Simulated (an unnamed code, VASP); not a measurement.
**Two plane-wave programs on BaS**

The input POSCAR:

```
BaS
1.0
    0.0000000000      3.5194117709      3.5194117709
    3.5194117709      0.0000000000      3.5194117709
    3.5194117709      3.5194117709      0.0000000000
Ba S
1 1
Direct
    0.0000000000      0.0000000000      0.0000000000
    0.2500000000      0.2500000000      0.2500000000
```

File INCAR.step1:

```
ALGO     = Normal         # electronic algorithm
EDIFF    = 1E-5           # SCF threshold, eV
ENCUT    = 520            # plane-wave cutoff, eV
GGA      = PE             # functional
ISIF     = 2              # what is computed and relaxed
ISMEAR   = 0              # smearing method
LASPH    = True           # aspherical terms in the spheres
LCHARG   = False          # write CHGCAR
LREAL    = False          # projectors in reciprocal space
LWAVE    = True           # write WAVECAR
NBANDS   = 15             # bands
NELM     = 60             # most SCF steps
PREC     = Accurate       # precision mode
SIGMA    = 0.01           # smearing width, eV
```

Contents of INCAR.step2:

```
AEXX     = 0.1            # exact-exchange fraction
ALGO     = Normal         # electronic algorithm
EDIFF    = 1E-7           # SCF threshold, eV
ENCUT    = 520            # plane-wave cutoff, eV
GGA      = PE             # functional
ISIF     = 2              # what is computed and relaxed
ISMEAR   = 0              # smearing method
ISTART   = 1            
LASPH    = True           # aspherical terms in the spheres
LCHARG   = False          # write CHGCAR
LHFCALC  = True           # exact exchange
LREAL    = False          # projectors in reciprocal space
LWAVE    = False          # write WAVECAR
NBANDS   = 15             # bands
NELM     = 60             # most SCF steps
PREC     = Accurate       # precision mode
PRECFOCK = Normal       
SIGMA    = 0.01           # smearing width, eV
```

File KPOINTS:

```
k-points
0
Gamma
  4 4 4
```

Input for the unnamed code:

```yaml
crystal:
  lattice:
    - [0.0, 3.5194117709, 3.5194117709]
    - [3.5194117709, 0.0, 3.5194117709]
    - [3.5194117709, 3.5194117709, 0.0]
  atoms:
    - { symbol: Ba, position: [0.0, 0.0, 0.0] }
    - { symbol: S, position: [0.25, 0.25, 0.25] }
kpoints:
  mp_grid: { grid: [4, 4, 4] }
hamiltonian:
  xc: { exchange: pbe, correlation: pbe, exx: { coeff: 0.1 } }
scf:
  occupations: { method: fixed }
  n_extra_bands: 4
output:
  forces: true
  stress: true
  eigenvalues: true
```

Alike in both runs: task single point; functional PBE-based global hybrid with a share of 0.1 of exact exchange; k mesh 4 × 4 × 4; no spin polarisation.

|  | VASP | unnamed code |
| --- | --- | --- |
| version | VASP 6.6.1 | unnamed code |
| potentials or method | VASP PAW PBE potentials, release 64 (Ba_sv, S) | plane waves |
| plane-wave cutoff (eV) | 520 | 420 |
| occupations | gaussian, width 0.01 eV | fixed |
| valence electrons in the cell | 16 | 16 |

VASP gave:

| Item | Value |
| --- | --- |
| gap on the k mesh at the Fermi level (eV) | 3.39 |
| pressure (GPa) | 0.3 |

Which values does the unnamed code return?

gap on the k mesh at the Fermi level (eV): 3.37; pressure (GPa): -0.1.

VASP's potentials were made for PBE, not for PBE-based global hybrid. The unnamed code's warnings: stress exchange threshold loose, stress scf threshold loose.

Neither program's run includes spin-orbit coupling.

How long it took:

- unnamed code: 14 s of wall time on 4 threads of an Arm Neoverse N1, started by `dft run input.yaml --threads 4 --pin off --max-ram 3686MiB --backend cpu --events-out ev --progress --plain --runs-dir out`.

Each run was timed once on a shared host, so it is rough. A time includes anything else that the run computed. The unnamed code was a development build. These times show the scale of the cost.
